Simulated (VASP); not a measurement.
# Cu (a cell with a defect) in VASP: a series of runs

The runs below take Cu (a cell with a defect) through single point, relaxation of the atoms, with PBE.

All numbers are computed with VASP 6.6.1; they aren't measurements. Logs are shortened: lines on timing, memory, paths and dates and some standing lists are left out, and cuts for length are marked.

## 1. The cell of the first run

The cell holds a defect, 26 atoms: a = 7.700 Å, b = 7.700 Å, c = 7.700 Å, α = 60.00°, β = 60.00°, γ = 60.00°.

## 2. Single point, PBE (atoms taken out, then relaxed in part)

INCAR reads:

```
SYSTEM = Cu
PREC = Accurate ; ENCUT = 520
EDIFF = 1E-7 ; ISMEAR = 0
SIGMA = 0.1 ; LREAL = Auto
LASPH = .True. ; NELM = 80
ALGO = Normal ; ISIF = 2
LWAVE = .False. ; LCHARG = .False.
GGA = PE ; NBANDS = 162
LUSENCCL = .False.
```

KPOINTS reads:

```
regular mesh
0
Gamma
  4 4 4
  0 0 0
```

POSCAR reads:

```
Cu
1.0
    5.4446223830      0.0000000000      5.4446223830
    5.4446223830      5.4446223830      0.0000000000
    0.0000000000      5.4446223830      5.4446223830
Cu
26
Direct
    0.0000000000      0.1666666667      0.0000000000
    0.0000000000      0.6666666667      0.0000000000
    0.3542668334     -0.0153517389      0.0097699776
    0.3237114377      0.3321405838     -0.0001644782
    0.3237114377      0.6776457901     -0.0001644782
    0.6762885623      0.0011927496      0.0001644782
    0.6457331666      0.3486850722     -0.0097699776
    0.6762885623      0.6556875433      0.0001644782
    0.0097699776     -0.0153517389      0.3542668334
   -0.0001644782      0.3321405838      0.3237114377
   -0.0001644782      0.6776457901      0.3237114377
    0.3389275422     -0.0008099805      0.3389275422
    0.3312061341      0.3354605325      0.3312061341
    0.3389275422      0.6562882295      0.3389275422
    0.6769149213      0.0060739202      0.3230850787
    0.6769149213      0.3272594132      0.3230850787
    0.6695505209      0.6666666667      0.3304494791
    0.0001644782      0.0011927496      0.6762885623
   -0.0097699776      0.3486850722      0.6457331666
    0.0001644782      0.6556875433      0.6762885623
    0.3230850787      0.0060739202      0.6769149213
    0.3230850787      0.3272594132      0.6769149213
    0.3304494791      0.6666666667      0.6695505209
    0.6687938659     -0.0021271992      0.6687938659
    0.6610724578      0.3341433139      0.6610724578
    0.6610724578      0.6770451038      0.6610724578
```

Potentials or basis: VASP PAW PBE potentials, release 64 (Cu).

Run with:

```bash
cat potpaw_PBE.64/Cu/POTCAR > POTCAR
mpirun -np 1 vasp_std > vasp.out
```

OUTCAR:

```text
SYSTEM = Cu
   PREC = Accurate
   ENCUT = 520
   EDIFF = 1E-7
   ISMEAR = 0
   LREAL = Auto
   LASPH = .True.
   NELM = 80
   ISIF = 2
   GGA = PE

 ion  position               nearest neighbor table
   1  0.000  0.167  0.000-   3 2.38   7 2.38   9 2.38  19 2.38  16 2.78  22 2.78  21 2.78  15 2.78

   2  0.000  0.667  0.000-   5 2.54   6 2.54  11 2.54  18 2.54  10 2.54   4 2.54   8 2.54  20 2.54
                            17 2.54  23 2.54
   3  0.354  0.985  0.010-   1 2.38   8 2.51   6 2.51  24 2.53   5 2.53   4 2.53  14 2.53  12 2.53
                            21 2.61  22 2.61   9 2.65
   4  0.324  0.332  1.000-  10 2.49  22 2.51   7 2.51   3 2.53   2 2.54  23 2.56  12 2.59  13 2.59
                            25 2.60   6 2.64   5 2.66
   5  0.324  0.678  1.000-  11 2.49  21 2.51   7 2.51   3 2.53   2 2.54  23 2.56  14 2.59  13 2.59
                            26 2.60   8 2.64   4 2.66
   6  0.676  0.001  0.000-  18 2.49  15 2.51   3 2.51   7 2.53   2 2.54  17 2.56  25 2.59  24 2.59
                            12 2.60   4 2.64   8 2.66
   7  0.646  0.349  0.990-   1 2.38   4 2.51   5 2.51  13 2.53   8 2.53   6 2.53  26 2.53  25 2.53
                            15 2.61  16 2.61  19 2.65
   8  0.676  0.656  0.000-  20 2.49  16 2.51   3 2.51   7 2.53   2 2.54  17 2.56  26 2.59  24 2.59
                            14 2.60   5 2.64   6 2.66
   9  0.010  0.985  0.354-   1 2.38  20 2.51  18 2.51  24 2.53  11 2.53  10 2.53  14 2.53  12 2.53
[... 21 lines left out ...]
  20  0.000  0.656  0.676-   8 2.49  22 2.51   9 2.51  19 2.53   2 2.54  23 2.56  26 2.59  24 2.59
                            14 2.60  11 2.64  18 2.66
  21  0.323  0.006  0.677-  22 2.47   5 2.51  18 2.51  12 2.57  26 2.57  13 2.60  24 2.60   3 2.61
                            19 2.61  23 2.61  15 2.72   1 2.78
  22  0.323  0.327  0.677-  21 2.47  20 2.51   4 2.51  14 2.57  25 2.57  24 2.60  13 2.60  19 2.61
                             3 2.61  23 2.61  16 2.72   1 2.78
  23  0.330  0.667  0.670-   2 2.54  26 2.55  12 2.55  25 2.55  14 2.55   5 2.56  18 2.56   4 2.56
                            20 2.56  17 2.61  21 2.61  22 2.61
  24  0.669  0.998  0.669-   3 2.53   9 2.53  25 2.53  26 2.53   6 2.59  18 2.59   8 2.59  20 2.59
                            16 2.60  22 2.60  21 2.60  15 2.60
  25  0.661  0.334  0.661-  24 2.53  19 2.53   7 2.53  23 2.55  17 2.55  16 2.57  22 2.57   6 2.59
                            18 2.59  10 2.60   4 2.60  26 2.64
  26  0.661  0.677  0.661-  24 2.53  19 2.53   7 2.53  23 2.55  17 2.55  15 2.57  21 2.57  20 2.59
                             8 2.59  11 2.60   5 2.60  25 2.64

  LATTYP: Found a face centered cubic cell.
 ALAT       =    10.8892447660

  Lattice vectors:

 A1 = (   5.4446223830,   0.0000000000,   5.4446223830)
 A2 = (   5.4446223830,   5.4446223830,   0.0000000000)
 A3 = (   0.0000000000,   5.4446223830,   5.4446223830)

Analysis of symmetry for initial positions (statically):
=====================================================================
 Subroutine PRICEL returns:
 Original cell was already a primitive cell.

 Routine SETGRP: Setting up the symmetry group for a
 face centered cubic supercell.

 Subroutine GETGRP returns: Found  8 space group operations
 (whereof  4 operations were pure point group operations)
 out of a pool of 48 trial point group operations.

The static configuration has the point symmetry C_2v.
 The point group associated with its full space group is D_2h.

Analysis of symmetry for dynamics (positions and initial velocities):
=====================================================================
 Subroutine PRICEL returns:
 Original cell was already a primitive cell.

 Routine SETGRP: Setting up the symmetry group for a
 face centered cubic supercell.

 Subroutine GETGRP returns: Found  8 space group operations
 (whereof  4 operations were pure point group operations)
 out of a pool of 48 trial point group operations.

The dynamic configuration has the point symmetry C_2v.
 The point group associated with its full space group is D_2h.

 Subroutine INISYM returns: Found  8 space group operations
 (whereof  4 operations are pure point group operations),
 and found     1 'primitive' translations

----------------------------------------------------------------------------------------

                                     Primitive cell

  volume of cell :     322.7998

  direct lattice vectors                    reciprocal lattice vectors
     5.444622383  0.000000000  5.444622383     0.091833733 -0.091833733  0.091833733
     5.444622383  5.444622383  0.000000000     0.091833733  0.091833733 -0.091833733
[... 73 lines left out ...]
     0.022958433 -0.022958433  0.022958433     0.250000000  0.000000000  0.000000000
     0.022958433  0.022958433 -0.022958433     0.000000000  0.250000000  0.000000000
    -0.022958433  0.022958433  0.022958433     0.000000000  0.000000000  0.250000000

  Length of vectors
     0.039765173  0.039765173  0.039765173

  Shift w.r.t. Gamma in fractional coordinates (k-lattice)
     0.000000000  0.000000000  0.000000000

 Subroutine IBZKPT returns following result:
 ===========================================

 Found     18 irreducible k-points:

 Following reciprocal coordinates:
            Coordinates               Weight
  0.000000  0.000000  0.000000      1.000000
  0.250000  0.000000  0.000000      4.000000
  0.000000  0.250000  0.000000      4.000000
  0.500000  0.000000  0.000000      2.000000
  0.000000  0.500000  0.000000      2.000000
  0.250000  0.250000  0.000000      4.000000
[... 10 lines left out ...]
 -0.250000  0.500000  0.250000      2.000000
  0.250000 -0.250000  0.500000      4.000000
   k-points           NKPTS =     18   k-points in BZ     NKDIM =     18   number of bands    NBANDS=    162
   number of dos      NEDOS =    301   number of ions     NIONS =     26
   total plane-waves  NPLWV = 216000
   dimension x,y,z NGX =    60 NGY =   60 NGZ =   60
   dimension x,y,z NGXF=   120 NGYF=  120 NGZF=  120
   ions per type =              26
   NGX,Y,Z   is equivalent  to a cutoff of  12.95, 12.95, 12.95 a.u.
   NGXF,Y,Z  is equivalent  to a cutoff of  25.91, 25.91, 25.91 a.u.
 SYSTEM =  Cu
   PREC   = accura    normal or accurate (medium, high low for compatibility)
   ISTART =      0    job   : 0-new  1-cont  2-samecut
   ICHARG =      2    charge: 1-file 2-atom 10-const
   ISPIN  =      1    spin polarized calculation?
   LNONCOLLINEAR =      F non collinear calculations
   LSORBIT =      F    spin-orbit coupling
   LASPH  =      T    aspherical Exc in radial PAW
   ENCUT  =  520.0 eV  38.22 Ry    6.18 a.u.  14.32 14.32 14.32*2*pi/ulx,y,z
   NELM   =     80;   NELMIN=  2; NELMDL= -5     # of ELM steps
   EDIFF  = 0.1E-06   stopping-criterion for ELM
   LREAL  =      T    real-space projection
   EDIFFG = 0.1E-05   stopping-criterion for IOM
   NSW    =      0    number of steps for IOM
   IBRION =     -1    ionic relax: 0-MD 1-quasi-New 2-CG
   NFREE  =      0    steps in history (QN), initial steepest desc. (CG)
   ISIF   =      2    stress and relaxation
   ISYM   =      2    0-nonsym 1-usesym 2-fastsym
   POTIM  = 0.5000    time-step for ionic-motion
   TEBEG  =    0.0;   TEEND  =   0.0 temperature during run
   PSTRESS=    0.0 pullay stress
   NELECT =     286.0000    total number of electrons
   NUPDOWN=      -1.0000    fix difference up-down
   EMIN   =  10.00;   EMAX   =-10.00  energy-range for DOS
   EFERMI =   0.00;   METHOD = LEGACY
   ISMEAR =     0;   SIGMA  =   0.10  broadening in eV -4-tet -1-fermi 0-gaus
   EFERMI_NEDOS =   21; number of points for ismear=-14 and -15
   IALGO  =     38    algorithm
   IMIX   =      4    mixing-type and parameters
     AMIX     =   0.40;   BMIX     =  1.00
     AMIX_MAG =   1.60;   BMIX_MAG =  1.00
  volume/ion in A,a.u.               =      12.42        83.78
  Fermi-wavevector in a.u.,A,eV,Ry     =   1.572362  2.971332 33.637967  2.472321
  Thomas-Fermi vector in A             =   2.673807
   LORBIT       =      0    0 simple, 1 ext, 2 COOP (PROOUT), +10 PAW based schemes
   GGA     = PE    functional components
   LHFCALC =     F    Hartree Fock is set to
   AEXX    =    0.0000 exact exchange contribution
   IVDW    =     0    specifies the selected vdW correction
   LEPSILON=     F    determine dielectric tensor
   LRPA    =     F    only Hartree local field effects (RPA)
 non-spin polarized calculation
 Gauss-broadening in eV      SIGMA  =   0.10
  energy-cutoff  :      520.00
  volume of cell :      322.80
 maximum number of plane-waves:      8728
 NGX is ok and might be reduce to    60

 number of electron     286.0000010 magnetization

 Free energy of the ion-electron system (eV)
  ---------------------------------------------------
  ext. energy  EPLUGINS =         0.00000000
  ---------------------------------------------------
  free energy    TOTEN  =       -95.05629132 eV

  energy without entropy =      -94.98766098  energy(sigma->0) =      -95.02197615

 E-fermi :   6.9027     XC(G=0): -12.4089

 val. band max:        6.8985888871   @ k =   0.2500   0.0000   0.5000
 cond. band min:       6.9188048240   @ k =   0.5000   0.5000   0.0000
 fundamental gap:      0.0202159369
 Fermi energy:         6.9027086565

 k-point     1 :       0.0000    0.0000    0.0000
  band No.  band energies     occupation
      1      -2.0458      2.00000
      2       1.1505      2.00000
      3       1.1885      2.00000
      4       1.1889      2.00000
      5       1.1907      2.00000
      6       1.1917      2.00000
[... 2833 lines left out ...]
    154       9.5787      0.00000
    155       9.7629      0.00000
 [bands above 155 left out]

------------------------ aborting loop because EDIFF is reached ----------------------------------------

  FORCE on cell =-STRESS in cart. coord.  units (eV):
  Direction    XX          YY          ZZ          XY          YZ          ZX
  --------------------------------------------------------------------------------------
  -------------------------------------------------------------------------------------
  Total       -2.4598174     -2.4598174      1.2513498     -0.6605745     -0.0000000     -0.0000000
  in kB      -12.2090017    -12.2090017      6.2109211     -3.2786803     -0.0000000     -0.0000000
  external PRESSURE =      -6.0690275 kB  Pullay stress =       0.0000000 kB

 VOLUME and BASIS-vectors are now :
 -----------------------------------------------------------------------------
  energy-cutoff  :      520.00
  volume of cell :      322.80
      direct lattice vectors                 reciprocal lattice vectors
     5.444622383  0.000000000  5.444622383     0.091833733 -0.091833733  0.091833733
     5.444622383  5.444622383  0.000000000     0.091833733  0.091833733 -0.091833733
     0.000000000  5.444622383  5.444622383    -0.091833733  0.091833733  0.091833733

 POSITION                                       TOTAL-FORCE (eV/Angst)
 -----------------------------------------------------------------------------------
      0.90744      0.90744      0.00000        -0.000000     -0.000000      0.000000
      3.62975      3.62975      0.00000        -0.000000     -0.000000      0.000000
      7.28989      5.41423      1.98204        -0.000309      0.000309      0.001349
      3.57087      7.25211      7.20621        -0.005233     -0.000514     -0.003818
      5.45201      9.13325      7.20621         0.000514      0.005233     -0.003818
      3.68863      0.00739      3.68303         0.005233      0.000514      0.003818
[... 18 lines left out ...]
      5.41857      5.41857      7.19858        -0.001856     -0.001856      0.000225
      7.28554      7.28554      7.19858         0.001856      0.001856      0.000225
 -----------------------------------------------------------------------------------
    total drift:                                0.000000      0.000000     -0.000000

  FREE ENERGIE OF THE ION-ELECTRON SYSTEM (eV)
  ---------------------------------------------------
  free  energy   TOTEN  =       -95.0562913207 eV

  energy  without entropy=      -94.9876609805  energy(sigma->0) =      -95.02197615
```

It took 9.9 min on 1 × NVIDIA H100 80GB with 1 thread of AMD EPYC 7R13 (Zen 3), shared host; peak memory 1.8 GiB.

What came out:

```
Free energy            : -95.0563 eV
Pressure               : -0.6 GPa
Largest force          : 0.007 eV/Å
Band gap on the k mesh : zero (bands 143 and 144 overlap by 1.47 eV)
```

Forces on the atoms (eV/Å):
```
Cu   0.000  0.000  0.000
Cu   0.000  0.000  0.000
Cu   0.000  0.000  0.001
Cu  -0.005 -0.001 -0.004
Cu   0.001  0.005 -0.004
Cu   0.005  0.001  0.004
Cu   0.000  0.000 -0.001
Cu  -0.001 -0.005  0.004
Cu   0.000  0.000  0.001
Cu  -0.001 -0.005 -0.004
Cu   0.005  0.001 -0.004
Cu   0.002  0.002  0.000
Cu   0.000  0.000 -0.002
Cu  -0.002 -0.002  0.000
Cu   0.007 -0.002  0.000
Cu   0.002 -0.007  0.000
Cu  -0.002  0.002  0.000
Cu   0.001  0.005  0.004
Cu   0.000  0.000 -0.001
Cu  -0.005 -0.001  0.004
Cu  -0.002  0.007  0.000
Cu  -0.007  0.002  0.000
Cu   0.002 -0.002  0.000
Cu   0.000  0.000  0.002
Cu  -0.002 -0.002  0.000
Cu   0.002  0.002  0.000
```

Levels at points of the mesh, in eV from the Fermi level:
| k point | band 142 | band 143 | band 144 | band 145 | band 146 | band 147 |
| --- | --- | --- | --- | --- | --- | --- |
| (0.00, 0.00, 0.00) | -1.49 | -1.43 | -1.25 | -1.20 | 3.07 | 3.15 |
| (0.50, 0.00, 0.00) | -0.19 | -0.15 | -0.13 | -0.11 | 1.17 | 1.35 |
| (0.00, 0.50, 0.00) | -0.26 | -0.19 | -0.15 | -0.05 | 1.10 | 1.24 |
| (0.50, 0.50, 0.00) | 0.12 | 0.13 | 0.17 | 0.47 | 0.53 | 0.60 |
| (0.50, 0.00, 0.50) | 0.23 | 0.23 | 0.27 | 0.34 | 0.48 | 0.60 |

Caveat: the cell differs from its parent crystal (atoms taken out, then relaxed in part).

(Continued in part 2 of 2.)

The gap in the log of VASP goes by the Fermi energy; the results here count the filled bands.